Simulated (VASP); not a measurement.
# LiH in VASP: a series of runs

Aim: see how the results for LiH move with the level of theory and the settings. Levels: PBE, HSE06. Tasks: single point.

All numbers are computed with VASP 6.6.1; they aren't measurements. Logs are shortened: lines on timing, memory, paths and dates and some standing lists are left out, and cuts for length are marked.

### 1 The cell of the first run

It takes space group R3m (No. 160, trigonal). The conventional cell has a = 3.034 Å, b = 3.034 Å, c = 7.068 Å, α = 90.00°, β = 90.00°, γ = 120.00°. Within 2.4 Å of Li (site symmetry 3m) lie 4 H at 1.81 to 1.83 Å. H (site symmetry 3m) has 4 Li at 1.81 to 1.83 Å within 2.4 Å.

### 2 Single point, PBE (strain along [111] -4.9%)

The input, INCAR:

```
SYSTEM = LiH
PREC = Accurate
ENCUT = 750
EDIFF = 1E-6
ISMEAR = -1
SIGMA = 0.02
LREAL = .FALSE.
LASPH = .TRUE.
NELM = 120
ALGO = Normal
ISIF = 2
LWAVE = .FALSE.
LCHARG = .FALSE.
GGA = PE
NBANDS = 9
GGA_COMPAT = .FALSE.
```

The input, KPOINTS:

```
Automatic mesh
0
G
  10 10 10
  0 0 0
```

The input, POSCAR:

```
LiH
1.0
   -0.0697879694      2.0753340405      2.0753340405
    2.0753340405     -0.0697879694      2.0753340405
    2.0753340405      2.0753340405     -0.0697879694
Li H
1 1
Direct
   -0.0032212396     -0.0032212396     -0.0032212396
    0.2532212396      0.2532212396      0.2532212396
```

Potentials or basis: VASP PAW PBE potentials, release 64 (Li_sv, H).

Command:

```console
cat potpaw_PBE.64/Li_sv/POTCAR potpaw_PBE.64/H/POTCAR > POTCAR
mpirun -np 1 vasp_std > vasp.out
```

OUTCAR:

```text
SYSTEM = LiH
   PREC = Accurate
   ENCUT = 750
   EDIFF = 1E-6
   ISMEAR = -1
   LREAL = .FALSE.
   LASPH = .TRUE.
   NELM = 120
   ISIF = 2
   GGA = PE

 ion  position               nearest neighbor table
   1  0.997  0.997  0.997-
   2  0.253  0.253  0.253-

  LATTYP: Found a trigonal (rhomboedric) cell.
 ALAT       =     2.9357951427
 COS(alpha) =     0.4661091194

  Lattice vectors:

 A1 = (  -0.0697879694,   2.0753340405,   2.0753340405)
 A2 = (   2.0753340405,  -0.0697879694,   2.0753340405)
 A3 = (   2.0753340405,   2.0753340405,  -0.0697879694)

Analysis of symmetry for initial positions (statically):
=====================================================================
 Subroutine PRICEL returns:
 Original cell was already a primitive cell.

 Routine SETGRP: Setting up the symmetry group for a
 trigonal (rhombohedral) supercell.

 Subroutine GETGRP returns: Found  6 space group operations
 (whereof  6 operations were pure point group operations)
 out of a pool of 12 trial point group operations.

The static configuration has the point symmetry C_3v.

Analysis of symmetry for dynamics (positions and initial velocities):
=====================================================================
 Subroutine PRICEL returns:
 Original cell was already a primitive cell.

 Routine SETGRP: Setting up the symmetry group for a
 trigonal (rhombohedral) supercell.

 Subroutine GETGRP returns: Found  6 space group operations
 (whereof  6 operations were pure point group operations)
 out of a pool of 12 trial point group operations.

The dynamic configuration has the point symmetry C_3v.

 Subroutine INISYM returns: Found  6 space group operations
 (whereof  6 operations are pure point group operations),
 and found     1 'primitive' translations

----------------------------------------------------------------------------------------

                                     Primitive cell

  volume of cell :      18.7784

  direct lattice vectors                    reciprocal lattice vectors
    -0.069787969  2.075334041  2.075334041    -0.229100907  0.237073043  0.237073043
     2.075334041 -0.069787969  2.075334041     0.237073043 -0.229100907  0.237073043
     2.075334041  2.075334041 -0.069787969     0.237073043  0.237073043 -0.229100907

  length of vectors
     2.935795143  2.935795143  2.935795143     0.406072014  0.406072014  0.406072014

  position of ions in fractional coordinates (direct lattice)
     0.996778760  0.996778760  0.996778760
     0.253221240  0.253221240  0.253221240

  ion indices of the primitive-cell ions
   primitive index   ion index
                 1           1
                 2           2

----------------------------------------------------------------------------------------

 KPOINTS: Automatic mesh

Automatic generation of k-mesh.
 Grid dimensions read from file:
 generate k-points for:   10   10   10

 Generating k-lattice:

  Cartesian coordinates                     Fractional coordinates (reciprocal lattice)
    -0.022910091  0.023707304  0.023707304     0.100000000  0.000000000  0.000000000
     0.023707304 -0.022910091  0.023707304     0.000000000  0.100000000  0.000000000
     0.023707304  0.023707304 -0.022910091     0.000000000  0.000000000  0.100000000

  Length of vectors
     0.040607201  0.040607201  0.040607201

  Shift w.r.t. Gamma in fractional coordinates (k-lattice)
     0.000000000  0.000000000  0.000000000

 Subroutine IBZKPT returns following result:
 ===========================================

 Found    116 irreducible k-points:

 Following reciprocal coordinates:
            Coordinates               Weight
  0.000000  0.000000  0.000000      1.000000
  0.100000  0.000000  0.000000      6.000000
  0.200000  0.000000  0.000000      6.000000
  0.300000  0.000000  0.000000      6.000000
  0.400000  0.000000 -0.000000      6.000000
  0.500000  0.000000  0.000000      3.000000
[... 16 lines left out ...]
  0.300000  0.300000  0.000000      6.000000
  0.400000  0.300000 -0.000000     12.000000
 [... further k-points ...]
   k-points           NKPTS =    116   k-points in BZ     NKDIM =    116   number of bands    NBANDS=      9
   number of dos      NEDOS =    301   number of ions     NIONS =      2
   total plane-waves  NPLWV =  21952
   dimension x,y,z NGX =    28 NGY =   28 NGZ =   28
   dimension x,y,z NGXF=    56 NGYF=   56 NGZF=   56
   ions per type =               1   1
   NGX,Y,Z   is equivalent  to a cutoff of  15.86, 15.86, 15.86 a.u.
   NGXF,Y,Z  is equivalent  to a cutoff of  31.71, 31.71, 31.71 a.u.
 SYSTEM =  LiH
   PREC   = accura    normal or accurate (medium, high low for compatibility)
   ISTART =      0    job   : 0-new  1-cont  2-samecut
   ICHARG =      2    charge: 1-file 2-atom 10-const
   ISPIN  =      1    spin polarized calculation?
   LNONCOLLINEAR =      F non collinear calculations
   LSORBIT =      F    spin-orbit coupling
   LASPH  =      T    aspherical Exc in radial PAW
   ENCUT  =  750.0 eV  55.12 Ry    7.42 a.u.   6.56  6.56  6.56*2*pi/ulx,y,z
   NELM   =    120;   NELMIN=  2; NELMDL= -5     # of ELM steps
   EDIFF  = 0.1E-05   stopping-criterion for ELM
   LREAL  =      F    real-space projection
   EDIFFG = 0.1E-04   stopping-criterion for IOM
   NSW    =      0    number of steps for IOM
   IBRION =     -1    ionic relax: 0-MD 1-quasi-New 2-CG
   NFREE  =      0    steps in history (QN), initial steepest desc. (CG)
   ISIF   =      2    stress and relaxation
   ISYM   =      2    0-nonsym 1-usesym 2-fastsym
   POTIM  = 0.5000    time-step for ionic-motion
   TEBEG  =    0.0;   TEEND  =   0.0 temperature during run
   PSTRESS=    0.0 pullay stress
   NELECT =       4.0000    total number of electrons
   NUPDOWN=      -1.0000    fix difference up-down
   EMIN   =  10.00;   EMAX   =-10.00  energy-range for DOS
   EFERMI =   0.00;   METHOD = LEGACY
   ISMEAR =    -1;   SIGMA  =   0.02  broadening in eV -4-tet -1-fermi 0-gaus
   EFERMI_NEDOS =   21; number of points for ismear=-14 and -15
   IALGO  =     38    algorithm
   IMIX   =      4    mixing-type and parameters
     AMIX     =   0.40;   BMIX     =  1.00
     AMIX_MAG =   1.60;   BMIX_MAG =  1.00
  volume/ion in A,a.u.               =       9.39        63.36
  Fermi-wavevector in a.u.,A,eV,Ry     =   0.977707  1.847599 13.005968  0.955912
  Thomas-Fermi vector in A             =   2.108426
   LORBIT       =      0    0 simple, 1 ext, 2 COOP (PROOUT), +10 PAW based schemes
   GGA     = PE    functional components
   LHFCALC =     F    Hartree Fock is set to
   AEXX    =    0.0000 exact exchange contribution
   IVDW    =     0    specifies the selected vdW correction
   LEPSILON=     F    determine dielectric tensor
   LRPA    =     F    only Hartree local field effects (RPA)
 non-spin polarized calculation
  energy-cutoff  :      750.00
  volume of cell :       18.78
 maximum number of plane-waves:       891
 NGX is ok and might be reduce to    28

 number of electron       4.0000002 magnetization

 Free energy of the ion-electron system (eV)
  ---------------------------------------------------
  ext. energy  EPLUGINS =         0.00000000
  ---------------------------------------------------
  free energy    TOTEN  =        -6.02143036 eV

  energy without entropy =       -6.02143036  energy(sigma->0) =       -6.02143036

 E-fermi :  -0.9142     XC(G=0):  -7.8483

 val. band max:       -1.5130615297   @ k =  -0.3000   0.5000   0.3000
 cond. band min:       2.7264762122   @ k =   0.5000   0.0000   0.0000
 fundamental gap:      4.2395377419
 Fermi energy:        -0.9142305459

 k-point     1 :       0.0000    0.0000    0.0000
  band No.  band energies     occupation
      1     -44.7522      2.00000
      2      -5.3304      2.00000
      3      11.9434      0.00000
      4      15.8918      0.00000
      5      15.8918      0.00000
      6      17.1753      0.00000
      7      18.4104      0.00000
      8      18.4104      0.00000
      9      19.8338      0.00000

 k-point     2 :       0.1000    0.0000    0.0000
  band No.  band energies     occupation
      1     -44.7496      2.00000
      2      -5.1742      2.00000
      3      10.8703      0.00000
      4      14.7674      0.00000
      5      15.3711      0.00000
      6      16.5228      0.00000
      7      19.2343      0.00000
      8      20.3342      0.00000
      9      21.3696      0.00000

 k-point     3 :       0.2000    0.0000    0.0000
  band No.  band energies     occupation
      1     -44.7430      2.00000
      2      -4.7137      2.00000
      3       8.2692      0.00000
      4      14.5210      0.00000
      5      14.6469      0.00000
      6      15.7140      0.00000
      7      20.1793      0.00000
      8      20.8849      0.00000
      9      22.4400      0.00000

 k-point     4 :       0.3000    0.0000    0.0000
  band No.  band energies     occupation
      1     -44.7348      2.00000
      2      -3.9905      2.00000
      3       5.6305      0.00000
      4      14.1804      0.00000
      5      14.5516      0.00000
      6      15.3013      0.00000
      7      19.3169      0.00000
      8      19.8659      0.00000
      9      21.7385      0.00000
[... 205 lines left out ...]
 k-point    22 :      -0.2000    0.2000    0.0000
  band No.  band energies     occupation
      1     -44.7323      2.00000
      2      -3.7556      2.00000
      3       5.8546      0.00000
      4      10.3805      0.00000
      5      14.9074      0.00000
      6      15.8087      0.00000
      7      19.3652      0.00000
      8      21.5861      0.00000
      9      22.5323      0.00000

 k-point    23 :       0.3000    0.3000    0.0000
  band No.  band energies     occupation
      1     -44.7279      2.00000
      2      -3.5084      2.00000
      3       7.7569      0.00000
      4      10.3043      0.00000
      5      11.2255      0.00000
      6      12.1718      0.00000
      7      17.0873      0.00000
      8      26.4670      0.00000
      9      27.3001      0.00000

 k-point    24 :       0.4000    0.3000   -0.0000
  band No.  band energies     occupation
      1     -44.7225      2.00000
      2      -2.8713      2.00000
      3       6.2708      0.00000
      4       9.4223      0.00000
      5      10.8308      0.00000
      6      12.0048      0.00000
      7      17.4114      0.00000
      8      26.1666      0.00000
      9      27.5197      0.00000

 [... further k-points ...]

------------------------ aborting loop because EDIFF is reached ----------------------------------------

  FORCE on cell =-STRESS in cart. coord.  units (eV):
  Direction    XX          YY          ZZ          XY          YZ          ZX
  --------------------------------------------------------------------------------------
  -------------------------------------------------------------------------------------
  Total        0.1464418      0.1464418      0.1464418      0.1043902      0.1043902      0.1043902
  in kB       12.4944659     12.4944659     12.4944659      8.9066144      8.9066144      8.9066144
  external PRESSURE =      12.4944659 kB  Pullay stress =       0.0000000 kB

 VOLUME and BASIS-vectors are now :
 -----------------------------------------------------------------------------
  energy-cutoff  :      750.00
  volume of cell :       18.78
      direct lattice vectors                 reciprocal lattice vectors
    -0.069787969  2.075334041  2.075334041    -0.229100907  0.237073043  0.237073043
     2.075334041 -0.069787969  2.075334041     0.237073043 -0.229100907  0.237073043
     2.075334041  2.075334041 -0.069787969     0.237073043  0.237073043 -0.229100907

 POSITION                                       TOTAL-FORCE (eV/Angst)
 -----------------------------------------------------------------------------------
      4.06773      4.06773      4.06773        -0.001796     -0.001796     -0.001796
      1.03337      1.03337      1.03337         0.001796      0.001796      0.001796
 -----------------------------------------------------------------------------------
    total drift:                                0.000035      0.000035      0.000035

  FREE ENERGIE OF THE ION-ELECTRON SYSTEM (eV)
  ---------------------------------------------------
  free  energy   TOTEN  =        -6.0214303643 eV

  energy  without entropy=       -6.0214303643  energy(sigma->0) =       -6.02143036
```

Wall time 12 s (1 thread of Intel Xeon 6975P-C (Granite Rapids), shared host); peak memory 0.16 GiB.

What came out:

```yaml
Free_energy: -6.0214 eV
Pressure: 1.2 GPa
Largest_force: 0.003 eV/Å
Band_gap_on_the_k_mesh: 4.24 eV (least direct gap 5.20 eV)
```

Forces in eV/Å, atoms in the order of the input:
```
Li  -0.002 -0.002 -0.002
H    0.002  0.002  0.002
```

Stress tensor (GPa, compression positive):
```
1.25 0.89 0.89
0.89 1.25 0.89
0.89 0.89 1.25
```

Levels at points of the mesh, in eV from the valence-band top:
```csv
k point,band 1,band 2,band 3,band 4,band 5,band 6
"(0.00, 0.00, 0.00)",-43.24,-3.82,13.46,17.40,17.40,18.69
"(0.50, 0.00, 0.00)",-43.21,-1.21,4.24,15.45,15.88,16.75
"(0.50, 0.50, 0.00)",-43.20,-0.35,7.35,10.20,10.52,11.53
"(0.50, 0.50, 0.50)",-43.21,-0.76,4.43,14.92,14.92,16.26
```

Caveat: the cell differs from its parent crystal (strain along [111] -4.9%); the structure was generated, so it needn't be the stable form of LiH. A k mesh can miss the band edges.

(Part 1 of 2 ends here.)
